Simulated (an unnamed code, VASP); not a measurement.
One calculation of CsH2, two programs

```xyz
6
Lattice="5.1204 0.0000 0.0000 0.0000 5.1204 0.0000 0.0000 0.0000 5.1204" Properties=species:S:1:pos:R:3 pbc="T T T"
Cs    0.0000    0.0000    0.0000
Cs    2.5602    2.5602    2.5602
H     1.2801    1.2801    1.2801
H     1.2801    3.8403    3.8403
H     3.8403    3.8403    1.2801
H     3.8403    1.2801    3.8403
```

Change from the starting cell: species swapped into the Au2S type (Pn-3m, No. 224).

Alike in both runs: task relaxation of cell and atoms; functional PBE; k mesh 4 × 4 × 4; occupations gaussian, width 0.1 eV; no spin polarisation.

|  | VASP | unnamed code |
| --- | --- | --- |
| version | VASP 6.6.1 | unnamed code |
| potentials or method | VASP PAW PBE potentials, release 64 (Cs_sv, H), cutoff 600 eV | scalar-relativistic, plane waves, PAW |
| valence electrons in the cell | 22 | 22 |

```tsv
	VASP	unnamed code	unnamed code less VASP
gap on the k mesh at the Fermi level, each at its own relaxed structure (eV)	none	none	-
relaxed volume (Å³/atom)	44.73	44.94	+0.214
relaxed length of the cell vector where the two differ most in proportion (Å)	6.450	6.461	+0.0103
```

A gap of «none» marks a metal or a gap that the smearing closes.

Neither program's run includes spin-orbit coupling. Noted on VASP's run: the volume moved by over 15 %.

How long it took:

|  | VASP | unnamed code |
| --- | --- | --- |
| wall time | not given | 21 s |
| run on | 1 core | 1 thread |
| processor | AMD EPYC 9R45 (Zen 5) | Arm Neoverse V2 |
| launch command | `mpirun -np 1 vasp_std > vasp.out` | `dft run input.yaml --threads 1 --pin off --max-ram 2048MiB --backend cpu --events-out ev --progress --plain --runs-dir out` |

Each time is that of a single run on a host shared with other jobs, which can slow it. The unnamed code's time covers its whole relaxation, of 9 steps. The unnamed code was a development build.
